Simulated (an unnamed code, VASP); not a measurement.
**Fe3I in VASP and in the unnamed code**

```
Fe I
1.0
     4.18802    0.00000    0.00000
     0.00000    4.18802    0.00000
     0.00000    0.00000    4.18802
Fe I
3 1
Direct
  0.00000 0.50000 0.50000
  0.50000 0.00000 0.50000
  0.50000 0.50000 0.00000
  0.00000 0.00000 0.00000
```

Alike in both runs: task relaxation of cell and atoms; functional PBE; k mesh 4 × 4 × 4; occupations gaussian, width 0.1 eV; collinear spin.

```csv
,VASP,unnamed code
version,VASP 6.6.1,unnamed code
potentials or method,"VASP PAW PBE potentials, release 64 (Fe, I), cutoff 600 eV","scalar-relativistic, plane waves, PAW"
valence electrons in the cell,31,65
```

The unnamed code gave:

* gap on the k mesh at the Fermi level, each at its own relaxed structure (eV): none
* net moment per atom (μB): 2.07
* size of the moment on the site where the two differ most (μB): 2.75
* relaxed volume (Å³/atom): 15.18
* relaxed cell length with the largest relative difference (Å): 3.931

Task: Estimate VASP's values.

Result: gap on the k mesh at the Fermi level, each at its own relaxed structure (eV): none; net moment per atom (μB): 2.07; size of the moment on the site where the two differ most (μB): 2.71; relaxed volume (Å³/atom): 15.15; relaxed cell length with the largest relative difference (Å): 3.928.

Site moments also hang on the region over which each program counts them. A gap of «none» marks a metal or a gap that the smearing closes. VASP's potentials hold 31 valence electrons a cell and the unnamed code's 65, so a difference there can come from the potentials and not from the codes.

The k mesh is coarse, so the values compare programs but aren't converged. Spin-orbit coupling is off throughout. Noted on VASP's run: the volume moved by over 15 %.

Cost of the runs:

|  | VASP | unnamed code |
| --- | --- | --- |
| wall time | not given | 21 s |
| run on | 1 core | 1 thread |
| processor | AMD EPYC 9R45 (Zen 5) | Intel Xeon Platinum 8488C (Sapphire Rapids) |
| launch command | `mpirun -np 1 vasp_std > vasp.out` | `dft run input.yaml --threads 1 --pin off --max-ram 2560MiB --backend cpu --events-out ev --progress --plain --runs-dir out` |

Each time is that of a single run on a host shared with other jobs, which can slow it. The unnamed code's time covers its whole relaxation, of 5 steps. The unnamed code was a development build.
